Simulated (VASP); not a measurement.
Crystal: Cu3Pd.

```
Cu Pd
1.0
     3.69000    0.00000    0.00000
     0.00000    3.69000    0.00000
     0.00000    0.00000    3.69000
Cu Pd
3 1
Cartesian
  0.0000 1.8450 1.8450
  1.8450 0.0000 1.8450
  1.8450 1.8450 0.0000
  0.0000 0.0000 0.0000
```

| Item | Value |
| --- | --- |
| Program | VASP 6.6.1 |
| Task | relaxation of cell and atoms |
| Functional | PBEsol |
| Potentials or basis | VASP PAW PBE potentials, release 64 (Cu, Pd) |
| Cutoff | 600 eV |
| k mesh | 6 × 6 × 6 |
| Occupations | gaussian, width 0.1 eV |
| Spin | no spin polarisation |

At the start: pressure -4.5 GPa; volume 12.56 Å³/atom.

Problem. How do energy, volume and symmetry change on relaxing?

Solution. Over 3 steps the energy falls by 5.0 meV/atom and the volume is 12.22 Å³/atom (-2.7 %); space group Pm-3m (No. 221, to 0.1 Å) before and after.

The path:
| step | energy change (eV) | largest force (eV/Å) | pressure (GPa) | volume (Å³) |
| --- | --- | --- | --- | --- |
| 1 | 0.0000 | 0.0000 | -4.48 | 50.24 |
| 2 | -0.0050 | 0.0000 | 4.40 | 47.73 |
| 3 | -0.0201 | 0.0000 | -0.05 | 48.86 |

Final structure:
```yaml
crystal:
  lattice:
    - [3.65590, 0.00000, 0.00000]
    - [0.00000, 3.65590, 0.00000]
    - [0.00000, 0.00000, 3.65590]
  atoms:
    - { symbol: Cu, position: [0.00000, 0.50000, 0.50000] }
    - { symbol: Cu, position: [0.50000, 0.00000, 0.50000] }
    - { symbol: Cu, position: [0.50000, 0.50000, 0.00000] }
    - { symbol: Pd, position: [0.00000, 0.00000, 0.00000] }
```

Caveat: the PAW data sets were made with another functional, which shifts forces and pressure a little.

Time and hardware: the PBEsol cell relaxation behind this (4 atoms in its input) needed 56 s (wall time) on one MPI rank of Intel Xeon 8481C. The command was `mpirun -np 1 vasp_std > vasp.out`. The host was shared, so the time is rough.
